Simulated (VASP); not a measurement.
Si, 2 atoms in the cell. The structure is cubic, space group Fd-3m (No. 227). The conventional cell has a = 5.421 Å, b = 5.421 Å, c = 5.421 Å, α = 90.00°, β = 90.00°, γ = 90.00°. Si (site symmetry -43m) has 4 Si at 2.35 Å within 3.1 Å. 

| Quantity | Value |
| --- | --- |
| Program | VASP 6.6.1 |
| Task | single point |
| Functional | PBE |
| Dispersion | D3(BJ) |
| Potentials or basis | VASP PAW PBE potentials, release 64 (Si) |
| Cutoff | 500 eV |
| k mesh | 10 × 10 × 10 |
| Occupations | gaussian, width 0.02 eV |
| Spin | no spin polarisation |
| Dipole correction | no |
| Further INCAR settings | ALGO = Normal; EDIFF = 1e-06; NBANDS = 11 |

Potentials or basis: VASP PAW PBE potentials, release 64 (Si).

The run is started by

```console
$ cat potpaw_PBE.64/Si/POTCAR > POTCAR
$ mpirun -np 1 vasp_std > vasp.out
```

Hardware: 1 thread of Intel(R) Xeon(R) Processor (Emerald Rapids), on a shared host.

Q: How long does it take, and how much memory?

A: Wall time 13 s on 1 thread of Intel(R) Xeon(R) Processor (Emerald Rapids) (shared host), peak memory 0.16 GiB. Counts: scf iterations 11, k points 47.
